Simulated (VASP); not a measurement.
A run of VASP 6.6.1 is set up as follows.

Contents of INCAR:

```
SYSTEM = SnO2
ALGO = Normal ; EDIFF = 1E-7
ENCUT = 520 ; GGA = PE
ISIF = 2 ; ISMEAR = 0
IVDW = 12 ; LASPH = .TRUE.
LCHARG = .TRUE. ; LELF = .TRUE.
LREAL = .FALSE. ; LVHAR = .TRUE.
LWAVE = .FALSE. ; NBANDS = 35
NELM = 80 ; PREC = Accurate
SIGMA = 0.05
```

Contents of KPOINTS:

```
k-points
0
G
  12 12 4
  0 0 0
```

The input POSCAR:

```
SnO2
1.0
    3.1676890991      0.0000000000      0.0000000000
   -1.5838445495      2.7432992311      0.0000000000
    0.0000000000      0.0000000000     11.0438312750
Sn O
2 4
Direct
    0.0000000000      0.0000000000      0.5000000000
    0.0000000000      0.0000000000      0.0000000000
    0.6666666667      0.3333333333      0.4017901367
    0.6666666667      0.3333333333      0.0982098633
    0.3333333333      0.6666666667      0.5982098633
    0.3333333333      0.6666666667      0.9017901367
```

Potentials or basis: VASP PAW PBE potentials, release 64 (Sn_d, O).

Command:

```bash
$ cat potpaw_PBE.64/Sn_d/POTCAR potpaw_PBE.64/O/POTCAR > POTCAR
$ mpirun -np 1 vasp_std > vasp.out
```

Problem. Estimate the dispersion energy per atom.

Solution. -0.158 eV.

Problem. What does it give for the pressure?

Solution. -0.4 GPa.

Problem. Estimate the band gap on the k mesh.

Solution. 2.38 eV (least direct gap 2.72 eV).

Forces in eV/Å, atoms in the order of the input:
```
Sn   0.000  0.000  0.000
Sn   0.000  0.000  0.000
O    0.000  0.000  0.588
O    0.000  0.000 -0.588
O    0.000  0.000 -0.588
O    0.000  0.000  0.588
```

Caveat: the stress differs along the axes, from -5 to 2 GPa; spin-orbit coupling is left out, which moves the levels of the heavy elements. A k mesh can miss the band edges.

Run time: the PBE+D3(BJ) single point behind this (6 atoms in its input) took 4.8 min on one MPI rank of virtual AMD Turin. The host was shared, so the time is rough.
